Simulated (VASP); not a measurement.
Crystal: Mo.

```
Mo
1.0
    -1.57342    1.57342    1.57342
     1.57342   -1.57342    1.57342
     1.57342    1.57342   -1.57342
Mo
1
Direct
  0.00000 0.00000 0.00000
```

```yaml
Program: VASP 6.6.1
Task: relaxation of volume and atoms at fixed shape
Functional: LDA
Potentials_or_basis: VASP PAW LDA potentials, release 64 (Mo_sv)
Cutoff: 500 eV
k_mesh: 11 × 11 × 11
Occupations: methfessel-paxton, width 0.1 eV
Spin: no spin polarisation
```

At the start: pressure -8.2 GPa; volume 15.58 Å³/atom.

Where does the relaxation end?

Over 4 steps the energy falls by 12.6 meV/atom and the volume is 15.10 Å³/atom (-3.1 %); space group Im-3m (No. 229, to 0.1 Å) before and after.

The path:
| step | energy change (eV) | largest force (eV/Å) | pressure (GPa) | volume (Å³) |
| --- | --- | --- | --- | --- |
| 1 | 0.0000 | 0.0000 | -8.19 | 15.58 |
| 2 | 0.0919 | 0.0000 | 29.00 | 13.85 |
| 3 | -0.0126 | 0.0000 | -0.25 | 15.12 |
| 4 | -0.0126 | 0.0000 | -0.03 | 15.10 |

Final structure:
```cif
data_structure
_symmetry_space_group_name_H-M 'P 1'
_symmetry_Int_Tables_number 1
_cell_length_a 2.6971
_cell_length_b 2.6971
_cell_length_c 2.6971
_cell_angle_alpha 109.471
_cell_angle_beta 109.471
_cell_angle_gamma 109.471
_cell_volume 15.10
loop_
_atom_site_label
_atom_site_type_symbol
_atom_site_fract_x
_atom_site_fract_y
_atom_site_fract_z
_atom_site_occupancy
Mo1 Mo 0.00000 0.00000 0.00000 1
```

The LDA cell relaxation behind this took 28 s of wall time on one MPI rank of Intel Xeon 8481C. Launch command: `mpirun -np 1 vasp_std > vasp.out`. The host was shared with other jobs, which can slow a run.
